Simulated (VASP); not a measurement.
# NbC (Fm-3m) in VASP: notebook

Aim: see how the results for NbC move with the level of theory and the settings. Levels: LDA, revPBE+D3(BJ), PBEsol. Tasks: single point, relaxation of cell and atoms.

All numbers are computed with VASP 6.6.1; they aren't measurements. Logs are shortened: lines on timing, memory, paths and dates and some standing lists are left out, and cuts for length are marked.

### 1 The cell of the first run

It takes space group Fm-3m (No. 225, cubic). Conventional cell: a = 4.427 Å, b = 4.427 Å, c = 4.427 Å, α = 90.00°, β = 90.00°, γ = 90.00°. Within 2.9 Å of Nb (site symmetry m-3m) lie 6 C at 2.21 Å. Within 2.9 Å of C (site symmetry m-3m) lie 6 Nb at 2.21 Å.

### 2 Single point, LDA

Input file INCAR:

```
SYSTEM = NbC
PREC = Accurate ; ENCUT = 600
EDIFF = 1E-6 ; ISMEAR = 1
SIGMA = 0.1 ; LREAL = .False.
LASPH = .True. ; NELM = 120
ALGO = Normal ; ISIF = 2
LWAVE = .False. ; LCHARG = .True.
LELF = .True. ; LVHAR = .True.
NBANDS = 16 ; GGA_COMPAT = .False.
```

Input file KPOINTS:

```
Automatic mesh
0
Gamma
  11 11 11
  0 0 0
```

Input file POSCAR:

```
NbC
1.0
    0.0000000000      2.2134779793      2.2134779793
    2.2134779793      0.0000000000      2.2134779793
    2.2134779793      2.2134779793      0.0000000000
Nb C
1 1
Direct
    0.0000000000      0.0000000000      0.0000000000
    0.5000000000      0.5000000000      0.5000000000
```

Potentials or basis: VASP PAW LDA potentials, release 64 (Nb_sv, C).

Started as:

```sh
> cat potpaw_LDA.64/Nb_sv/POTCAR potpaw_LDA.64/C/POTCAR > POTCAR
> mpirun -np 1 vasp_std > vasp.out
```

OUTCAR:

```text
SYSTEM = NbC
   PREC = Accurate
   ENCUT = 600
   EDIFF = 1E-6
   ISMEAR = 1
   LREAL = .False.
   LASPH = .True.
   NELM = 120
   ISIF = 2

 ion  position               nearest neighbor table
   1  0.000  0.000  0.000-   2 2.21   2 2.21   2 2.21   2 2.21   2 2.21   2 2.21
   2  0.500  0.500  0.500-   1 2.21   1 2.21   1 2.21   1 2.21   1 2.21   1 2.21

  LATTYP: Found a face centered cubic cell.
 ALAT       =     4.4269559586

  Lattice vectors:

 A1 = (   0.0000000000,   2.2134779793,   2.2134779793)
 A2 = (   2.2134779793,   0.0000000000,   2.2134779793)
 A3 = (   2.2134779793,   2.2134779793,   0.0000000000)

Analysis of symmetry for initial positions (statically):
=====================================================================
 Subroutine PRICEL returns:
 Original cell was already a primitive cell.

 Routine SETGRP: Setting up the symmetry group for a
 face centered cubic supercell.

 Subroutine GETGRP returns: Found 48 space group operations
 (whereof 48 operations were pure point group operations)
 out of a pool of 48 trial point group operations.

The static configuration has the point symmetry O_h .

Analysis of symmetry for dynamics (positions and initial velocities):
=====================================================================
 Subroutine PRICEL returns:
 Original cell was already a primitive cell.

 Routine SETGRP: Setting up the symmetry group for a
 face centered cubic supercell.

 Subroutine GETGRP returns: Found 48 space group operations
 (whereof 48 operations were pure point group operations)
 out of a pool of 48 trial point group operations.

The dynamic configuration has the point symmetry O_h .

 Subroutine INISYM returns: Found 48 space group operations
 (whereof 48 operations are pure point group operations),
 and found     1 'primitive' translations

----------------------------------------------------------------------------------------

                                     Primitive cell

  volume of cell :      21.6898

  direct lattice vectors                    reciprocal lattice vectors
     0.000000000  2.213477979  2.213477979    -0.225888852  0.225888852  0.225888852
     2.213477979  0.000000000  2.213477979     0.225888852 -0.225888852  0.225888852
     2.213477979  2.213477979  0.000000000     0.225888852  0.225888852 -0.225888852

  length of vectors
     3.130330578  3.130330578  3.130330578     0.391250969  0.391250969  0.391250969

  position of ions in fractional coordinates (direct lattice)
     0.000000000  0.000000000  0.000000000
     0.500000000  0.500000000  0.500000000

  ion indices of the primitive-cell ions
   primitive index   ion index
                 1           1
                 2           2

----------------------------------------------------------------------------------------

 KPOINTS: Automatic mesh

Automatic generation of k-mesh.
 Grid dimensions read from file:
 generate k-points for:   11   11   11

 Generating k-lattice:

  Cartesian coordinates                     Fractional coordinates (reciprocal lattice)
    -0.020535350  0.020535350  0.020535350     0.090909091  0.000000000  0.000000000
     0.020535350 -0.020535350  0.020535350     0.000000000  0.090909091  0.000000000
     0.020535350  0.020535350 -0.020535350     0.000000000  0.000000000  0.090909091

  Length of vectors
     0.035568270  0.035568270  0.035568270

  Shift w.r.t. Gamma in fractional coordinates (k-lattice)
     0.000000000  0.000000000  0.000000000

 Subroutine IBZKPT returns following result:
 ===========================================

 Found     56 irreducible k-points:

 Following reciprocal coordinates:
            Coordinates               Weight
  0.000000  0.000000  0.000000      1.000000
  0.090909  0.000000  0.000000      8.000000
  0.181818  0.000000  0.000000      8.000000
  0.272727  0.000000  0.000000      8.000000
  0.363636  0.000000  0.000000      8.000000
  0.454545  0.000000  0.000000      8.000000
[... 16 lines left out ...]
 -0.272727  0.181818  0.000000     24.000000
 -0.181818  0.181818  0.000000     12.000000
 [... further k-points ...]
   k-points           NKPTS =     56   k-points in BZ     NKDIM =     56   number of bands    NBANDS=     16
   number of dos      NEDOS =    301   number of ions     NIONS =      2
   total plane-waves  NPLWV =  21952
   dimension x,y,z NGX =    28 NGY =   28 NGZ =   28
   dimension x,y,z NGXF=    56 NGYF=   56 NGZF=   56
   ions per type =               1   1
   NGX,Y,Z   is equivalent  to a cutoff of  14.87, 14.87, 14.87 a.u.
   NGXF,Y,Z  is equivalent  to a cutoff of  29.74, 29.74, 29.74 a.u.
 SYSTEM =  NbC
   PREC   = accura    normal or accurate (medium, high low for compatibility)
   ISTART =      0    job   : 0-new  1-cont  2-samecut
   ICHARG =      2    charge: 1-file 2-atom 10-const
   ISPIN  =      1    spin polarized calculation?
   LNONCOLLINEAR =      F non collinear calculations
   LSORBIT =      F    spin-orbit coupling
   LASPH  =      T    aspherical Exc in radial PAW
   ENCUT  =  600.0 eV  44.10 Ry    6.64 a.u.   6.25  6.25  6.25*2*pi/ulx,y,z
   NELM   =    120;   NELMIN=  2; NELMDL= -5     # of ELM steps
   EDIFF  = 0.1E-05   stopping-criterion for ELM
   LREAL  =      F    real-space projection
   EDIFFG = 0.1E-04   stopping-criterion for IOM
   NSW    =      0    number of steps for IOM
   IBRION =     -1    ionic relax: 0-MD 1-quasi-New 2-CG
   NFREE  =      0    steps in history (QN), initial steepest desc. (CG)
   ISIF   =      2    stress and relaxation
   ISYM   =      2    0-nonsym 1-usesym 2-fastsym
   POTIM  = 0.5000    time-step for ionic-motion
   TEBEG  =    0.0;   TEEND  =   0.0 temperature during run
   PSTRESS=    0.0 pullay stress
   NELECT =      17.0000    total number of electrons
   NUPDOWN=      -1.0000    fix difference up-down
   EMIN   =  10.00;   EMAX   =-10.00  energy-range for DOS
   EFERMI =   0.00;   METHOD = LEGACY
   ISMEAR =     1;   SIGMA  =   0.10  broadening in eV -4-tet -1-fermi 0-gaus
   EFERMI_NEDOS =   21; number of points for ismear=-14 and -15
   IALGO  =     38    algorithm
   IMIX   =      4    mixing-type and parameters
     AMIX     =   0.40;   BMIX     =  1.00
     AMIX_MAG =   1.60;   BMIX_MAG =  1.00
  volume/ion in A,a.u.               =      10.84        73.19
  Fermi-wavevector in a.u.,A,eV,Ry     =   1.509406  2.852363 30.998222  2.278305
  Thomas-Fermi vector in A             =   2.619732
   LORBIT       =      0    0 simple, 1 ext, 2 COOP (PROOUT), +10 PAW based schemes
   GGA     = CA    functional components
   LHFCALC =     F    Hartree Fock is set to
   AEXX    =    0.0000 exact exchange contribution
   IVDW    =     0    specifies the selected vdW correction
   LEPSILON=     F    determine dielectric tensor
   LRPA    =     F    only Hartree local field effects (RPA)
 non-spin polarized calculation
 Methfessel and Paxton  Order N= 1 SIGMA  =   0.10
  energy-cutoff  :      600.00
  volume of cell :       21.69
 maximum number of plane-waves:       736
 NGX is ok and might be reduce to    28

 number of electron      17.0000001 magnetization

 Free energy of the ion-electron system (eV)
  ---------------------------------------------------
  ext. energy  EPLUGINS =         0.00000000
  ---------------------------------------------------
  free energy    TOTEN  =       -22.64471271 eV

  energy without entropy =      -22.64609202  energy(sigma->0) =      -22.64517248

 E-fermi :  12.9705     XC(G=0): -13.4413

 val. band max:       12.9533954658   @ k =  -0.1818   0.2727   0.0909
 cond. band min:      13.0754255576   @ k =   0.0909   0.0000   0.0000
 fundamental gap:      0.1220300918
 Fermi energy:        12.9705250037

 k-point     1 :       0.0000    0.0000    0.0000
  band No.  band energies     occupation
      1     -42.5210      2.00000
      2     -18.3724      2.00000
      3     -18.3724      2.00000
      4     -18.3724      2.00000
      5      -0.5851      2.00000
      6      11.4674      2.00000
[... 8 lines left out ...]
     15      22.8520      0.00000
     16      35.7131      0.00000

 k-point     2 :       0.0909    0.0000    0.0000
  band No.  band energies     occupation
      1     -42.5112      2.00000
      2     -18.4530      2.00000
      3     -18.3798      2.00000
      4     -18.3798      2.00000
      5      -0.3651      2.00000
      6      10.6224      2.00000
[... 8 lines left out ...]
     15      23.3761      0.00000
     16      34.0921      0.00000

 k-point     3 :       0.1818    0.0000    0.0000
  band No.  band energies     occupation
      1     -42.4847      2.00000
      2     -18.6641      2.00000
      3     -18.3995      2.00000
      4     -18.3995      2.00000
      5       0.2514      2.00000
      6       9.2055      2.00000
[... 8 lines left out ...]
     15      24.6510      0.00000
     16      31.9298      0.00000

 k-point     4 :       0.2727    0.0000    0.0000
  band No.  band energies     occupation
      1     -42.4498      2.00000
      2     -18.9307      2.00000
      3     -18.4251      2.00000
      4     -18.4251      2.00000
      5       1.1520      2.00000
      6       7.7457      2.00000
[... 8 lines left out ...]
     15      25.9679      0.00000
     16      29.7004      0.00000
[... 324 lines left out ...]
 k-point    22 :      -0.3636    0.1818    0.0000
  band No.  band energies     occupation
      1     -42.3866      2.00000
      2     -19.1765      2.00000
      3     -18.6764      2.00000
      4     -18.4863      2.00000
      5       2.5180      2.00000
      6       6.0104      2.00000
[... 8 lines left out ...]
     15      25.8957      0.00000
     16      27.5532      0.00000

 k-point    23 :      -0.2727    0.1818    0.0000
  band No.  band energies     occupation
      1     -42.4082      2.00000
      2     -19.0528      2.00000
      3     -18.6557      2.00000
      4     -18.4447      2.00000
      5       2.0354      2.00000
      6       6.5491      2.00000
[... 8 lines left out ...]
     15      25.9688      0.00000
     16      27.5765      0.00000

 k-point    24 :      -0.1818    0.1818    0.0000
  band No.  band energies     occupation
      1     -42.4380      2.00000
      2     -18.8995      2.00000
      3     -18.5807      2.00000
      4     -18.4098      2.00000
      5       1.3243      2.00000
      6       7.4620      2.00000
[... 8 lines left out ...]
     15      25.9393      0.00000
     16      27.9715      0.00000

 [... further k-points ...]
[... 5 lines left out ...]
  --------------------------------------------------------------------------------------
  -------------------------------------------------------------------------------------
  Total       -0.0130875     -0.0130875     -0.0130875     -0.0000000      0.0000000      0.0000000
  in kB       -0.9667435     -0.9667435     -0.9667435     -0.0000000      0.0000000      0.0000000
  external PRESSURE =      -0.9667435 kB  Pullay stress =       0.0000000 kB

 VOLUME and BASIS-vectors are now :
 -----------------------------------------------------------------------------
  energy-cutoff  :      600.00
  volume of cell :       21.69
      direct lattice vectors                 reciprocal lattice vectors
     0.000000000  2.213477979  2.213477979    -0.225888852  0.225888852  0.225888852
     2.213477979  0.000000000  2.213477979     0.225888852 -0.225888852  0.225888852
     2.213477979  2.213477979  0.000000000     0.225888852  0.225888852 -0.225888852

 POSITION                                       TOTAL-FORCE (eV/Angst)
 -----------------------------------------------------------------------------------
      0.00000      0.00000      0.00000         0.000000      0.000000     -0.000000
      2.21348      2.21348      2.21348         0.000000      0.000000      0.000000
 -----------------------------------------------------------------------------------
    total drift:                               -0.000000      0.000000      0.000000

  FREE ENERGIE OF THE ION-ELECTRON SYSTEM (eV)
  ---------------------------------------------------
  free  energy   TOTEN  =       -22.6447127137 eV

  energy  without entropy=      -22.6460920212  energy(sigma->0) =      -22.64517248
```

Run time: 45 s. Hardware: 1 thread of Intel Xeon 8259CL, shared host; peak memory 0.16 GiB.

Results:

* Free energy: -22.6447 eV
* Pressure: -0.1 GPa
* Band gap on the k mesh: zero (an odd number of electrons rules out a gap without spin polarisation)

Levels at points of the mesh, in eV from the Fermi level:
```tsv
k point	band 5	band 6	band 7	band 8	band 9	band 10	band 11	band 12	band 13	band 14
(0.00, 0.00, 0.00)	-13.56	-1.50	-1.50	-1.50	-0.35	-0.35	-0.35	0.25	0.25	7.96
```

Caveat: an odd number of electrons without spin polarisation forces a metal; a magnetic or distorted state may lie lower.

### 3 Single point, revPBE+D3(BJ)

This run uses another cell than the first one, of 10.87 Å³/atom.

Input file INCAR:

```
SYSTEM = NbC
ALGO = Normal
EDIFF = 1E-6
ENCUT = 600
GGA = RE
GGA_COMPAT = .FALSE.
ISIF = 2
ISMEAR = 1
IVDW = 12
LASPH = .TRUE.
LCHARG = .FALSE.
LREAL = .FALSE.
LWAVE = .FALSE.
NBANDS = 16
NELM = 120
PREC = Accurate
SIGMA = 0.1
```

Input file KPOINTS:

```
k-points
0
G
  11 11 11
  0 0 0
```

Input file POSCAR:

```
NbC
1.0
    0.0000000000      2.2150204239      2.2150204239
    2.2150204239      0.0000000000      2.2150204239
    2.2150204239      2.2150204239      0.0000000000
Nb C
1 1
Direct
    0.0000000000      0.0000000000      0.0000000000
    0.5000000000      0.5000000000      0.5000000000
```

Potentials or basis: VASP PAW PBE potentials, release 64 (Nb_sv, C).

Started as:

```sh
> cat potpaw_PBE.64/Nb_sv/POTCAR potpaw_PBE.64/C/POTCAR > POTCAR
> mpirun -np 1 vasp_std > vasp.out
```

Wall time 51 s (1 thread of Intel Xeon 8259CL, shared host); peak memory 0.18 GiB.

Results (log left out):

| Item | Value |
| --- | --- |
| Free energy | -21.5941 eV |
| Pressure | -0.7 GPa |
| Band gap on the k mesh | zero (an odd number of electrons rules out a gap without spin polarisation) |
| Dispersion energy per atom | -0.953 eV |

Levels at points of the mesh, in eV from the Fermi level:
| k point | band 5 | band 6 | band 7 | band 8 | band 9 | band 10 | band 11 | band 12 | band 13 | band 14 |
| --- | --- | --- | --- | --- | --- | --- | --- | --- | --- | --- |
| (0.00, 0.00, 0.00) | -13.77 | -1.49 | -1.49 | -1.49 | -0.38 | -0.38 | -0.38 | 0.23 | 0.23 | 7.78 |

Caveat: the PAW data sets were made with another functional, which shifts forces and pressure a little; an odd number of electrons without spin polarisation forces a metal; a magnetic or distorted state may lie lower.

### 4 Single point, PBEsol

This run uses another cell than the first one, of 11.01 Å³/atom.

Input file INCAR:

```
PREC = Accurate
ENCUT = 600
EDIFF = 1E-6
ISMEAR = 1
SIGMA = 0.1
LREAL = F
LASPH = T
NELM = 120
ALGO = Normal
ISIF = 2
LWAVE = F
LCHARG = F
GGA = PS
NBANDS = 16
GGA_COMPAT = F
```

Input file KPOINTS:

```
Automatic mesh
0
Gamma
  11 11 11
```

Input file POSCAR:

```
NbC
1.0
    0.0000000000      2.2249535080      2.2249535080
    2.2249535080      0.0000000000      2.2249535080
    2.2249535080      2.2249535080      0.0000000000
Nb C
1 1
Direct
    0.0000000000      0.0000000000      0.0000000000
    0.5000000000      0.5000000000      0.5000000000
```

Started as:

```sh
> cat potpaw_PBE.64/Nb_sv/POTCAR potpaw_PBE.64/C/POTCAR > POTCAR
> mpirun -np 1 vasp_std > vasp.out
```

Run time: 49 s. Hardware: 1 thread of Intel Xeon 8259CL, shared host; peak memory 0.17 GiB.

The run converged. Its results:

| Property | Result |
| --- | --- |
| Free energy | -21.8590 eV |
| Pressure | -0.5 GPa |
| Band gap on the k mesh | zero (an odd number of electrons rules out a gap without spin polarisation) |

Levels at points of the mesh, in eV from the Fermi level:
```
           k point  band 7  band 8  band 9  band 10  band 11  band 12
(0.00, 0.00, 0.00)   -1.48   -1.48   -0.34    -0.34    -0.34     0.23
```

Caveat: the PAW data sets were made with another functional, which shifts forces and pressure a little; an odd number of electrons without spin polarisation forces a metal; a magnetic or distorted state may lie lower.

(Continued in part 2 of 2.)

The gap in the log of VASP goes by the Fermi energy; the results here count the filled bands.